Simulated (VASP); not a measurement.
Input of a VASP 6.6.1 run:

INCAR

```
PREC = Accurate
ENCUT = 700
EDIFF = 1E-6
ISMEAR = 0
SIGMA = 0.1
LREAL = F
LASPH = T
NELM = 200
ALGO = Normal
ISIF = 2
LWAVE = F
LCHARG = T
ISPIN = 2
MAGMOM = 3 0 0 0 0
LORBIT = 11
LMAXMIX = 4
GGA = PE
LELF = T
LVHAR = T
NBANDS = 38
GGA_COMPAT = F
```

KPOINTS

```
regular mesh
0
Gamma
  4 4 4
```

POSCAR

```
CrSb2C2
1.0
    2.6177129900     -3.4525220300      0.0000000000
    2.6177129900      3.4525220300      0.0000000000
    0.0000000000      0.0000000000      5.4580191300
Cr Sb C
1 2 2
Direct
    0.0000000000      0.0000000000      0.0000000000
    0.5000000000      0.5000000000      0.0000000000
    0.0000000000      0.0000000000      0.5000000000
    0.3537960800      0.3537960800      0.5000000000
    0.6462039200      0.6462039200      0.5000000000
```

Potentials or basis: VASP PAW PBE potentials, release 64 (Cr_sv, Sb_d_GW, C).

Launch:

```console
$ cat potpaw_PBE.64/Cr_sv/POTCAR potpaw_PBE.64/Sb_d_GW/POTCAR potpaw_PBE.64/C/POTCAR > POTCAR
$ mpirun -np 1 vasp_std > vasp.out
```

Problem. What does it give for the site moments?

Solution. Cr +2.92; Sb -0.22, -0.03; C +0.04 μB.

Problem. Estimate the net moment.

Solution. 3.24 μB per cell.

Problem. Estimate the pressure.

Solution. 7.0 GPa.

Problem. Predict the largest force.

Solution. 12.019 eV/Å.

Forces on the atoms (eV/Å):
```
Cr    0.000   0.000   0.000
Sb    0.000   0.000   0.000
Sb    0.000   0.000   0.000
C    12.019   0.000   0.000
C   -12.019   0.000   0.000
```

Caveat: the k points lie up to 0.38 Å⁻¹ apart; a cell with one magnetic atom can't hold antiferromagnetic order, which such compounds often take; forces of over 1 eV/Å act on the atoms, so gaps and moduli don't describe the material at rest.

The PBE single point behind this (5 atoms in its input) needed 4.7 min on one MPI rank of AMD EPYC 9R45 (Zen 5). The host was shared, so the time is rough.
